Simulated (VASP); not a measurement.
Here is a VASP 6.6.1 calculation.

File INCAR:

```
PREC     = Accurate       # precision mode
ENCUT    = 520            # plane-wave cutoff, eV
EDIFF    = 1E-6           # SCF threshold, eV
ISMEAR   = 0              # smearing method
SIGMA    = 0.15           # smearing width, eV
LREAL    = F              # projectors in reciprocal space
LASPH    = T              # aspherical terms in the spheres
NELM     = 100            # most SCF steps
ALGO     = Normal         # electronic algorithm
ISIF     = 2              # what is computed and relaxed
LWAVE    = F              # write WAVECAR
LCHARG   = F              # write CHGCAR
GGA      = PS             # functional
NBANDS   = 16             # bands
```

File KPOINTS:

```
Automatic mesh
0
Gamma
  16 16 16
```

File POSCAR:

```
ZrS
1.0
    0.0000000000      2.7427710248      2.4025403156
    2.6048187099      0.0000000000      2.4025403156
    2.6048187099      2.7427710248      0.0000000000
Zr S
1 1
Direct
    0.0000000000      0.0000000000      0.0000000000
    0.5000000000      0.5000000000      0.5000000000
```

Potentials or basis: VASP PAW PBE potentials, release 64 (Zr_sv, S).

Launch:

```console
$ cat potpaw_PBE.64/Zr_sv/POTCAR potpaw_PBE.64/S/POTCAR > POTCAR
$ mpirun -np 1 vasp_std > vasp.out
```

(1) Predict the pressure.

(2) Estimate the band gap on the k mesh.

Answers

(1) 6.5 GPa.

(2) zero (bands 9 and 10 overlap by 3.04 eV).

Caveat: the cell differs from its parent crystal (strain +e along x and -e along y -0.0267, strain +e along z and -e/2 along x and y -0.0700); the stress differs along the axes, from -12 to 34 GPa; the PAW data sets were made with another functional, which shifts forces and pressure a little.

Run time: the PBEsol single point behind this (2 atoms in its input) took 5.5 min (wall time) on one MPI rank of Intel Xeon Platinum 8259CL (Skylake/Cascade Lake). The host was shared, so the time is rough.
